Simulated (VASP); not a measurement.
# Nb (Im-3m) in VASP: further runs, part 3 of 3

VASP 6.6.1.

### 6 Electric field gradients, PBE, non-collinear spin, zero start, spin-orbit coupling

File INCAR:

```
SYSTEM = Nb
PREC     = Accurate       ! precision mode
ENCUT    = 520            ! plane-wave cutoff, eV
EDIFF    = 1E-8           ! SCF threshold, eV
ISMEAR   = -1             ! smearing method
SIGMA    = 0.08           ! smearing width, eV
LREAL    = .FALSE.        ! projectors in reciprocal space
LASPH    = .TRUE.         ! aspherical terms in the spheres
NELM     = 150            ! most SCF steps
ALGO     = Normal         ! electronic algorithm
ISIF     = 2              ! what is computed and relaxed
LWAVE    = .FALSE.        ! write WAVECAR
LCHARG   = .FALSE.        ! write CHGCAR
MAGMOM   = 0 0 0          ! initial moments
LORBIT   = 11             ! projections on sites
LSORBIT  = .TRUE.         ! spin-orbit coupling
GGA_COMPAT= .FALSE.      
LORBMOM  = .TRUE.       
LMAXMIX  = 4              ! l up to which the mixer works
GGA      = PE             ! functional
LEFG     = .TRUE.       
NBANDS   = 24             ! bands
```

File KPOINTS:

```
Automatic mesh
0
G
  16 16 16
  0 0 0
```

File POSCAR:

```
Nb
1.0
   -1.6549121188      1.6549121188      1.6549121188
    1.6549121188     -1.6549121188      1.6549121188
    1.6549121188      1.6549121188     -1.6549121188
Nb
1
Direct
    0.0000000000      0.0000000000      0.0000000000
```

Potentials or basis: VASP PAW PBE potentials, release 64 (Nb_sv).

On the command line:

```
cat potpaw_PBE.64/Nb_sv/POTCAR > POTCAR
mpirun -np 1 vasp_ncl > vasp.out
```

OUTCAR:

```text
SYSTEM = Nb
   PREC = Accurate
   ENCUT = 520
   EDIFF = 1E-8
   ISMEAR = -1
   LREAL = .FALSE.
   LASPH = .TRUE.
   NELM = 150
   ISIF = 2
   LORBIT = 11
   LSORBIT = .TRUE.
   GGA = PE

 ion  position               nearest neighbor table
   1  0.000  0.000  0.000-

  LATTYP: Found a body centered cubic cell.
 ALAT       =     3.3098242376

  Lattice vectors:

 A1 = (  -1.6549121188,   1.6549121188,   1.6549121188)
 A2 = (   1.6549121188,  -1.6549121188,   1.6549121188)
 A3 = (   1.6549121188,   1.6549121188,  -1.6549121188)

Analysis of symmetry for initial positions (statically):
=====================================================================
 Subroutine PRICEL returns:
 Original cell was already a primitive cell.

 Routine SETGRP: Setting up the symmetry group for a
 body centered cubic supercell.

 Subroutine GETGRP returns: Found 48 space group operations
 (whereof 48 operations were pure point group operations)
 out of a pool of 48 trial point group operations.

The static configuration has the point symmetry O_h .

Analysis of symmetry for dynamics (positions and initial velocities):
=====================================================================
 Subroutine PRICEL returns:
 Original cell was already a primitive cell.

[... 882 lines left out ...]
----------------------------------------------------------------------

 orbital moment (x)

 # of ion     p       d       tot
 ----------------------------------------
  1         0.000   0.000   0.000
 ----------------------------------------
            0.000   0.000   0.000

 orbital moment (y)

 # of ion     p       d       tot
 ----------------------------------------
  1         0.000  -0.000  -0.000
 ----------------------------------------
            0.000  -0.000  -0.000

 orbital moment (z)

 # of ion     p       d       tot
 ----------------------------------------
  1         0.000   0.000   0.000
 ----------------------------------------
            0.000   0.000   0.000

 Spin-Orbit-Coupling matrix elements

 Ion:    1  E_soc:     -0.1756281
 l=   1
     0.0000000    -0.0268831    -0.0268831
    -0.0268831     0.0000000    -0.0268831
    -0.0268831    -0.0268831     0.0000000
 l=   2
     0.0000000    -0.0006315     0.0000000    -0.0006315    -0.0017568
    -0.0006315     0.0000000    -0.0013176    -0.0006315    -0.0004392
     0.0000000    -0.0013176     0.0000000    -0.0013176     0.0000000
    -0.0006315    -0.0006315    -0.0013176     0.0000000    -0.0004392
    -0.0017568    -0.0004392     0.0000000    -0.0004392     0.0000000
 l=   3
     0.0000000     0.0000000     0.0000000     0.0000000     0.0000000     0.0000000     0.0000000
     0.0000000     0.0000000     0.0000000     0.0000000     0.0000000     0.0000000     0.0000000
     0.0000000     0.0000000     0.0000000     0.0000000     0.0000000     0.0000000     0.0000000
     0.0000000     0.0000000     0.0000000     0.0000000     0.0000000     0.0000000     0.0000000
     0.0000000     0.0000000     0.0000000     0.0000000     0.0000000     0.0000000     0.0000000
     0.0000000     0.0000000     0.0000000     0.0000000     0.0000000     0.0000000     0.0000000
     0.0000000     0.0000000     0.0000000     0.0000000     0.0000000     0.0000000     0.0000000

 total charge

# of ion       s       p       d       tot
------------------------------------------
    1        2.220   5.997   2.501  10.718

 magnetization (x)

# of ion       s       p       d       tot
------------------------------------------
    1        0.000  -0.000   0.000   0.000

 magnetization (y)

# of ion       s       p       d       tot
------------------------------------------
    1        0.000  -0.000   0.000   0.000

 magnetization (z)

# of ion       s       p       d       tot
------------------------------------------
    1       -0.000  -0.000   0.000  -0.000
```

OSZICAR:

```text
N       E                     dE             d eps       ncg     rms          rms(c)
DAV:   1     0.149220568339E+03    0.14922E+03   -0.70661E+03  6960   0.114E+03
DAV:   2    -0.147422271489E+01   -0.15069E+03   -0.14519E+03  7608   0.448E+02
DAV:   3    -0.103541260194E+02   -0.88799E+01   -0.85723E+01 12720   0.871E+01
DAV:   4    -0.107354677183E+02   -0.38134E+00   -0.37533E+00  9552   0.138E+01
DAV:   5    -0.107444725569E+02   -0.90048E-02   -0.90001E-02 10440   0.236E+00    0.705E+00
DAV:   6    -0.103569998667E+02    0.38747E+00   -0.54097E-01 10376   0.979E+00    0.243E+00
DAV:   7    -0.103146428169E+02    0.42357E-01   -0.22195E-01 11728   0.570E+00    0.106E+00
DAV:   8    -0.103199214563E+02   -0.52786E-02   -0.12555E-02  9544   0.133E+00    0.785E-01
DAV:   9    -0.103208059316E+02   -0.88448E-03   -0.27438E-03  9880   0.682E-01    0.103E-01
DAV:  10    -0.103207233977E+02    0.82534E-04   -0.40100E-04 10824   0.228E-01    0.255E-02
DAV:  11    -0.103207149818E+02    0.84159E-05   -0.11692E-05  9680   0.485E-02    0.764E-03
DAV:  12    -0.103207122500E+02    0.27318E-05   -0.10902E-06 12736   0.958E-03    0.273E-03
DAV:  13    -0.103207118940E+02    0.35603E-06   -0.11365E-07  9976   0.429E-03    0.812E-04
DAV:  14    -0.103207118187E+02    0.75253E-07   -0.60893E-09  6112   0.109E-03    0.193E-04
DAV:  15    -0.103207118178E+02    0.91245E-09   -0.10068E-09  4792   0.616E-04
   1 F= -.10320712E+02 E0= -.10305175E+02  d E =-.310742E-01  mag=    -0.0000     0.0000     0.0000
```

It took 62 s on 1 thread of Intel Xeon 6975P-C (Granite Rapids), shared host; peak memory 0.25 GiB.

What came out:

- Free energy: -10.3207 eV
- Pressure: -0.3 GPa
- Net moment: 0.00 μB per cell
- Valence electrons inside the program's atomic spheres: Nb 10.72

Moments on the atoms (μB; x, y, z):
```
Nb  0.00 0.00 0.00
```

Caveat: without QUAD_EFG the Cq values of the log hold for a quadrupole moment of 1 mb, not for the nuclei.

### 7 Overview

```csv
level,potentials or basis,spin,gap on the mesh (eV),pressure (GPa)
LDA,"VASP PAW LDA potentials, release 64 (Nb_sv)",off,none,-10.0
PBEsol,"VASP PAW PBE potentials, release 64 (Nb_sv)",off,none,-6.3
PBE,"VASP PAW PBE potentials, release 64 (Nb_sv)",off,none,-0.3
r2SCAN,"VASP PAW PBE potentials, release 64 (Nb_sv)",off,none,-1.3
PBE,"VASP PAW PBE potentials, release 64 (Nb_sv)","non-collinear, zero start, SOC",-,-0.3
```

Alike in all rows: task electric field gradients; cell as given; k mesh 16 × 16 × 16; cutoff (eV) 520; smearing fermi-dirac 0.08 eV.

Caveats: the PAW data sets were made with another functional, which shifts forces and pressure a little (some runs).

Absolute energies hang on the potentials; compare differences alone.
